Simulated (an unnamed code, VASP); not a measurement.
LiBr in VASP and in the unnamed code

File INCAR:

```
  PREC = Accurate
  ENCUT = 750
  EDIFF = 1E-6
  ISMEAR = 0
  SIGMA = 0.1
  LREAL = False
  LASPH = True
  NELM = 120
  ALGO = Normal
  ISIF = 2
  LWAVE = False
  LCHARG = True
  GGA = PS
  LELF = True
  LVHAR = True
  NBANDS = 12
  GGA_COMPAT = False
```

Contents of KPOINTS:

```
Automatic mesh
0
Gamma
  6 6 6
```

File POSCAR:

```
LiBr
1.0
    0.0000000000      2.7445000000      2.7445000000
    2.7445000000      0.0000000000      2.7445000000
    2.7445000000      2.7445000000      0.0000000000
Li Br
1 1
Direct
    0.0000000000      0.0000000000      0.0000000000
    0.5000000000      0.5000000000      0.5000000000
```

Input for the unnamed code:

```yaml
crystal:
  lattice:
    - [0.0, 2.7445, 2.7445]
    - [2.7445, 0.0, 2.7445]
    - [2.7445, 2.7445, 0.0]
  atoms:
    - { symbol: Li, position: [0.0, 0.0, 0.0] }
    - { symbol: Br, position: [0.5, 0.5, 0.5] }
basis:
  ecutwfc: 420
kpoints:
  mp_grid: { grid: [6, 6, 6] }
hamiltonian:
  xc: pbesol
scf:
  occupations: { method: gaussian, width: 0.1 }
output:
  forces: true
  stress: true
  eigenvalues: true
```

Alike in both runs: task single point; functional PBEsol; k mesh 6 × 6 × 6; occupations gaussian, width 0.1 eV; no spin polarisation.

|  | VASP | unnamed code |
| --- | --- | --- |
| version | VASP 6.6.1 | unnamed code |
| potentials or method | VASP PAW PBE potentials, release 64 (Li_sv, Br) | scalar-relativistic, plane waves, PAW |
| plane-wave cutoff (eV) | 750 | 420 |
| valence electrons in the cell | 10 | 10 |

The unnamed code gave:

```
gap on the k mesh at the Fermi level (eV) : 4.79
least direct gap on the mesh (eV)         : 4.79
pressure (GPa)                            : -1.1
```

Question: Which values does VASP return?

Answer: gap on the k mesh at the Fermi level (eV): 4.80; least direct gap on the mesh (eV): 4.80; pressure (GPa): -1.1.

VASP's potentials were made for PBE, not for PBEsol.
